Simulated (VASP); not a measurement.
A run of VASP 6.6.1 is set up as follows.

File INCAR:

```
PREC = Accurate
ENCUT = 600
EDIFF = 1E-6
ISMEAR = 0
SIGMA = 0.15
LREAL = F
LASPH = T
NELM = 120
ALGO = Normal
ISIF = 2
LWAVE = F
LCHARG = F
GGA = PE
NBANDS = 29
GGA_COMPAT = F
```

The input KPOINTS:

```
regular mesh
0
Gamma
  3 3 2
```

The input POSCAR:

```
Sb2Te2O3
1.0
    4.2117646737     -0.2509255540     -0.3271709419
    0.4917495123      5.6846657849     -0.0286134231
    0.5029275969     -0.2055227232      8.3775862436
Sb Te O
2 2 3
Direct
    0.0000000000      0.0000000000      0.0000000000
    0.5000000000      0.5000000000      0.5000000000
    0.7897350726      0.4963908561      0.8202492647
    0.2102649274      0.5036091439      0.1797507353
    0.5000000000      0.0000000000      0.0000000000
    0.5000000000      0.5000000000      0.0000000000
    0.0000000000      0.5000000000      0.5000000000
```

Potentials or basis: VASP PAW PBE potentials, release 64 (Sb, Te, O).

Run with:

```bash
$ cat potpaw_PBE.64/Sb/POTCAR potpaw_PBE.64/Te/POTCAR potpaw_PBE.64/O/POTCAR > POTCAR
$ mpirun -np 1 vasp_std > vasp.out
```

Q: Estimate the band gap on the k mesh.

A: Zero (bands 20 and 21 overlap by 0.43 eV).

Q: What does it give for the pressure?

A: -0.1 GPa.

Q: Predict the largest force.

A: 0.049 eV/Å.

Forces in eV/Å, atoms in the order of the input:
```
Sb   0.000  0.000  0.000
Sb   0.000  0.000  0.000
Te  -0.012 -0.003  0.047
Te   0.012  0.003 -0.047
O    0.000  0.000  0.000
O    0.000  0.000  0.000
O    0.000  0.000  0.000
```

Caveat: the k points lie up to 0.50 Å⁻¹ apart; semilocal functionals underestimate gaps, and a narrow one can read as zero; spin-orbit coupling is left out, which moves the levels of the heavy elements.

Time and hardware: the PBE single point behind this (7 atoms in its input) took 2.4 min of wall time on one MPI rank of Intel Xeon 8481C. The host was shared, so the time is rough.
